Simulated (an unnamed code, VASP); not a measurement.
# NaCl: VASP beside the unnamed code

INCAR

```
PREC = Accurate
ENCUT = 520
EDIFF = 1E-6
ISMEAR = -1
SIGMA = 0.02
LREAL = False
LASPH = True
NELM = 80
ALGO = Normal
ISIF = 2
LWAVE = False
LCHARG = True
GGA = PE
LELF = True
LVHAR = True
NBANDS = 14
```

The input KPOINTS:

```
regular mesh
0
Gamma
  8 8 8
```

POSCAR

```
NaCl
1.0
    0.0000000000      2.8026988303      2.9700199505
    2.8026988303      0.0000000000      2.9700199505
    2.8026988303      2.8026988303      0.0000000000
Na Cl
1 1
Direct
    0.0000000000      0.0000000000      0.0000000000
    0.5000000000      0.5000000000      0.5000000000
```

Input for the unnamed code:

```yaml
crystal:
  lattice:
    - [0.0, 2.8026988303, 2.9700199505]
    - [2.8026988303, 0.0, 2.9700199505]
    - [2.8026988303, 2.8026988303, 0.0]
  atoms:
    - { symbol: Na, position: [0.0, 0.0, 0.0] }
    - { symbol: Cl, position: [0.5, 0.5, 0.5] }
kpoints:
  mp_grid: { grid: [8, 8, 8] }
  band_path:
    path:
      - [0.0, 0.0, 0.0]
      - [0.5, 0.0, 0.5]
      - [0.625, 0.25, 0.625]
      - [0.375, 0.375, 0.75]
      - [0.5, 0.5, 0.5]
      - [0.5, 0.25, 0.75]
    npoints: 1
hamiltonian:
  xc: pbe
scf:
  occupations: { method: fermi_dirac, width: 0.02 }
  n_extra_bands: 4
output:
  forces: true
  stress: true
  eigenvalues: true
```

Change from the starting cell: uniaxial_z strain +6.0%.

Alike in both runs: task single point; functional PBE; k mesh 8 × 8 × 8; occupations fermi-dirac, width 0.02 eV; no spin polarisation.

|  | VASP | unnamed code |
| --- | --- | --- |
| version | VASP 6.6.1 | unnamed code |
| potentials or method | VASP PAW PBE potentials, release 64 (Na_pv, Cl) | plane waves, PAW |
| plane-wave cutoff (eV) | 520 | 420 |
| valence electrons in the cell | 14 | 16 |

|  | VASP | unnamed code | unnamed code less VASP |
| --- | --- | --- | --- |
| gap on the k mesh at the Fermi level (eV) | 4.94 | 4.94 | 0.000 |
| pressure (GPa) | -0.1 | 0.0 | +0.03 |
| traceless stress, the component that is largest in VASP (GPa) | -1.17 | -1.17 | +0.008 |

VASP's potentials hold 14 valence electrons a cell and the unnamed code's 16, so a difference there can come from the potentials and not from the codes.
